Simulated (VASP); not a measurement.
# AlN in VASP: notebook

Runs on AlN. Level: PBE+D3(BJ). Tasks: single point.

Program: VASP 6.6.1. These are calculated values, not measurements. Logs are shortened: lines on timing, memory, paths and dates and some standing lists are left out, and cuts for length are marked.

## Step 1: The cell of the first run

The cell holds a slab with vacuum, 4 atoms: a = 3.121 Å, b = 3.121 Å, c = 17.500 Å, α = 90.00°, β = 90.00°, γ = 120.00°.

## Step 2: Single point, PBE+D3(BJ) (layers slid over each other)

File INCAR:

```
PREC = Accurate
ENCUT = 520
EDIFF = 1E-6
ISMEAR = 0
SIGMA = 0.05
LREAL = F
LASPH = T
NELM = 120
ALGO = Normal
ISIF = 2
LWAVE = F
LCHARG = T
LDIPOL = T
IDIPOL = 3
DIPOL = 0.5 0.5 0.380
GGA = PE
IVDW = 12
LELF = T
LVHAR = T
LVACPOTAV = T
NBANDS = 16
GGA_COMPAT = F
NELMDL = -8
```

File KPOINTS:

```
Automatic mesh
0
Gamma
  9 9 1
```

File POSCAR:

```
AlN
1.0
    3.1210850460      0.0000000000      0.0000000000
   -1.5605425230      2.7029389372      0.0000000000
    0.0000000000      0.0000000000     17.5000000000
Al N
2 2
Direct
    0.3333333333      0.6666666667      0.2571428571
    0.5000000000      0.6666666667      0.5028571429
    0.6666666667      0.3333333333      0.2571428571
    0.8333333333      0.3333333333      0.5028571429
```

Potentials or basis: VASP PAW PBE potentials, release 64 (Al, N).

Run with:

```
$ cat potpaw_PBE.64/Al/POTCAR potpaw_PBE.64/N/POTCAR > POTCAR
$ mpirun -np 1 vasp_std > vasp.out
```

OUTCAR:

```text
PREC = Accurate
   ENCUT = 520
   EDIFF = 1E-6
   ISMEAR = 0
   LREAL = F
   LASPH = T
   NELM = 120
   ISIF = 2
   GGA = PE
   IVDW = 12
   NELMDL = -8
 IVDW          = 12

 ion  position               nearest neighbor table
   1  0.333  0.667  0.257-   3 1.80   3 1.80   3 1.80
   2  0.500  0.667  0.503-   4 1.80   4 1.80   4 1.80
   3  0.667  0.333  0.257-   1 1.80   1 1.80   1 1.80
   4  0.833  0.333  0.503-   2 1.80   2 1.80   2 1.80

  LATTYP: Found a hexagonal cell.
 ALAT       =     3.1210850460
 C/A-ratio  =     5.6070243976

  Lattice vectors:

 A1 = (   3.1210850460,   0.0000000000,   0.0000000000)
 A2 = (  -1.5605425230,   2.7029389372,   0.0000000000)
 A3 = (   0.0000000000,   0.0000000000,  17.5000000000)

Analysis of symmetry for initial positions (statically):
=====================================================================
 Subroutine PRICEL returns:
 Original cell was already a primitive cell.

 Routine SETGRP: Setting up the symmetry group for a
 hexagonal supercell.

 Subroutine GETGRP returns: Found  2 space group operations
 (whereof  1 operations were pure point group operations)
 out of a pool of 24 trial point group operations.

The static configuration has the point symmetry C_1 .
 The point group associated with its full space group is C_2 .

Analysis of symmetry for dynamics (positions and initial velocities):
=====================================================================
 Subroutine PRICEL returns:
 Original cell was already a primitive cell.

 Routine SETGRP: Setting up the symmetry group for a
 hexagonal supercell.

 Subroutine GETGRP returns: Found  2 space group operations
 (whereof  1 operations were pure point group operations)
 out of a pool of 24 trial point group operations.

The dynamic configuration has the point symmetry C_1 .
 The point group associated with its full space group is C_2 .

 Subroutine INISYM returns: Found  2 space group operations
 (whereof  1 operations are pure point group operations),
 and found     1 'primitive' translations

----------------------------------------------------------------------------------------

                                     Primitive cell

  volume of cell :     147.6318

  direct lattice vectors                    reciprocal lattice vectors
     3.121085046  0.000000000  0.000000000     0.320401394  0.184983831  0.000000000
    -1.560542523  2.702938937  0.000000000     0.000000000  0.369967662  0.000000000
     0.000000000  0.000000000 17.500000000     0.000000000  0.000000000  0.057142857

[... 87 lines left out ...]
   LREAL  =      F    real-space projection
[... 7 lines left out ...]
   TEBEG  =    0.0;   TEEND  =   0.0 temperature during run
   PSTRESS=    0.0 pullay stress
   NELECT =      16.0000    total number of electrons
   NUPDOWN=      -1.0000    fix difference up-down
   EMIN   =  10.00;   EMAX   =-10.00  energy-range for DOS
   EFERMI =   0.00;   METHOD = LEGACY
   ISMEAR =     0;   SIGMA  =   0.05  broadening in eV -4-tet -1-fermi 0-gaus
   EFERMI_NEDOS =   21; number of points for ismear=-14 and -15
   IALGO  =     38    algorithm
   IMIX   =      4    mixing-type and parameters
     AMIX     =   0.40;   BMIX     =  1.00
     AMIX_MAG =   1.60;   BMIX_MAG =  1.00
  volume/ion in A,a.u.               =      36.91       249.07
  Fermi-wavevector in a.u.,A,eV,Ry     =   0.780527  1.474983  8.288984  0.609223
  Thomas-Fermi vector in A             =   1.883857
   LORBIT       =      0    0 simple, 1 ext, 2 COOP (PROOUT), +10 PAW based schemes
   GGA     = PE    functional components
   LHFCALC =     F    Hartree Fock is set to
   AEXX    =    0.0000 exact exchange contribution
   IVDW    =    12    specifies the selected vdW correction
   LEPSILON=     F    determine dielectric tensor
   LRPA    =     F    only Hartree local field effects (RPA)
 non-spin polarized calculation
 Gauss-broadening in eV      SIGMA  =   0.05
  energy-cutoff  :      520.00
  volume of cell :      147.63
 maximum number of plane-waves:      4006
   NGX = 11   NGY = 11   NGZ = 65

 dipolmoment           0.000000      0.000000      0.000108 electrons x Angstroem

 number of electron      15.9999999 magnetization

 dipolmoment           0.000000      0.000000     -0.000001 electrons x Angstroem

 Free energy of the ion-electron system (eV)
  ---------------------------------------------------
  ext. energy  EPLUGINS =         0.00000000
  ---------------------------------------------------
  free energy    TOTEN  =       -27.73809216 eV

  energy without entropy =      -27.73809216  energy(sigma->0) =      -27.73809216

 E-fermi :  -1.7495     XC(G=0):  -4.3329

 val. band max:       -2.0147330665   @ k =   0.3333   0.3333   0.0000
 cond. band min:       0.4292599003   @ k =   0.0000   0.0000   0.0000
 fundamental gap:      2.4439929669
 Fermi energy:        -1.7495087357

 k-point     1 :       0.0000    0.0000    0.0000
  band No.  band energies     occupation
      1     -15.8119      2.00000
      2     -15.7817      2.00000
      3      -4.6484      2.00000
      4      -4.0979      2.00000
      5      -2.8114      2.00000
      6      -2.8100      2.00000
[... 433 lines left out ...]
      3      -6.4140      2.00000
      4      -6.3608      2.00000
      5      -4.8865      2.00000
      6      -4.8497      2.00000
[... 8 lines left out ...]
     15       7.0808      0.00000
     16       7.8493      0.00000

 [... further k-points ...]

------------------------ aborting loop because EDIFF is reached ----------------------------------------

 Edisp (eV)   -0.46988

 E8    (eV) :    -0.1868

  FORCE on cell =-STRESS in cart. coord.  units (eV):
  Direction    XX          YY          ZZ          XY          YZ          ZX
  --------------------------------------------------------------------------------------
  -------------------------------------------------------------------------------------
  Total      -0.12369    -0.14789    -0.28546     0.00000     0.00000     0.08538
  in kB      -1.34230    -1.60493    -3.09800     0.00000     0.00000     0.92655
  external pressure =       -2.02 kB  Pullay stress =        0.00 kB

 VOLUME and BASIS-vectors are now :
 -----------------------------------------------------------------------------
  energy-cutoff  :      520.00
  volume of cell :      147.63
      direct lattice vectors                 reciprocal lattice vectors
     3.121085046  0.000000000  0.000000000     0.320401394  0.184983831  0.000000000
    -1.560542523  2.702938937  0.000000000     0.000000000  0.369967662  0.000000000
     0.000000000  0.000000000 17.500000000     0.000000000  0.000000000  0.057142857

 POSITION                                       TOTAL-FORCE (eV/Angst)
 -----------------------------------------------------------------------------------
     -0.00000      1.80196      4.50000        -0.006741     -0.002302      0.064401
      0.52018      1.80196      8.80000         0.006741     -0.002302     -0.064401
      1.56054      0.90098      4.50000        -0.013088      0.002302     -0.005611
      2.08072      0.90098      8.80000         0.013088      0.002302      0.005611
 -----------------------------------------------------------------------------------
    total drift:                               -0.000002     -0.000011     -0.000019

  FREE ENERGIE OF THE ION-ELECTRON SYSTEM (eV)
  ---------------------------------------------------
  free  energy   TOTEN  =       -28.2079714171 eV

  energy  without entropy=      -28.2079714171  energy(sigma->0) =      -28.20797142

 vacuum level on the upper side and lower side of the slab         3.224         3.224
```

It took 89 s on 1 thread of Intel Xeon Platinum 8488C (Sapphire Rapids), shared host; peak memory 0.28 GiB.

What came out:

```yaml
Free_energy: -28.2080 eV
Largest_force: 0.065 eV/Å
Band_gap_on_the_k_mesh: 2.44 eV (least direct gap 3.24 eV)
Dispersion_energy_per_atom: -0.117 eV
```

Forces on the atoms (eV/Å):
```
Al  -0.007 -0.002  0.064
Al   0.007 -0.002 -0.064
N   -0.013  0.002 -0.006
N    0.013  0.002  0.006
```

Caveat: the cell differs from its parent crystal (layers slid over each other).

## Step 3: Single point, PBE+D3(BJ) (layers slid over each other)

File INCAR:

```
SYSTEM = AlN
PREC = Accurate ; ENCUT = 520
EDIFF = 1E-6 ; ISMEAR = 0
SIGMA = 0.05 ; LREAL = .False.
LASPH = .True. ; NELM = 120
ALGO = Normal ; ISIF = 2
LWAVE = .False. ; LCHARG = .True.
LDIPOL = .True. ; IDIPOL = 3
DIPOL = 0.5 0.5 0.409 ; GGA = PE
IVDW = 12 ; LELF = .True.
LVHAR = .True. ; LVACPOTAV = .True.
NBANDS = 16 ; GGA_COMPAT = .False.
NELMDL = -8
```

File KPOINTS:

```
regular mesh
0
Gamma
  9 9 1
  0 0 0
```

File POSCAR:

```
AlN
1.0
    3.1210850460      0.0000000000      0.0000000000
   -1.5605425230      2.7029389372      0.0000000000
    0.0000000000      0.0000000000     17.5000000000
Al N
2 2
Direct
    0.3333333333      0.6666666667      0.2571428571
    0.5000000000      0.6666666667      0.5600000000
    0.6666666667      0.3333333333      0.2571428571
    0.8333333333      0.3333333333      0.5600000000
```

Potentials or basis: VASP PAW PBE potentials, release 64 (Al, N).

Run with:

```
$ cat potpaw_PBE.64/Al/POTCAR potpaw_PBE.64/N/POTCAR > POTCAR
$ mpirun -np 1 vasp_std > vasp.out
```

It took 70 s on 1 thread of Intel Xeon Platinum 8488C (Sapphire Rapids), shared host; peak memory 0.28 GiB.

It converged, with:

```
Free energy                : -28.1579 eV
Largest force              : 0.031 eV/Å
Band gap on the k mesh     : 2.60 eV (least direct gap 3.33 eV)
Dispersion energy per atom : -0.105 eV
```

Forces in eV/Å, atoms in the order of the input:
```
Al  -0.001  0.000  0.031
Al   0.001  0.000 -0.031
N   -0.001  0.000  0.005
N    0.001  0.000 -0.005
```

Levels at points of the mesh, in eV from the valence-band top:
| k point | band 6 | band 7 | band 8 | band 9 | band 10 | band 11 |
| --- | --- | --- | --- | --- | --- | --- |
| (0.00, 0.00, 0.00) | -0.73 | -0.73 | -0.73 | 2.60 | 3.35 | 4.83 |

Caveat: the cell differs from its parent crystal (layers slid over each other).
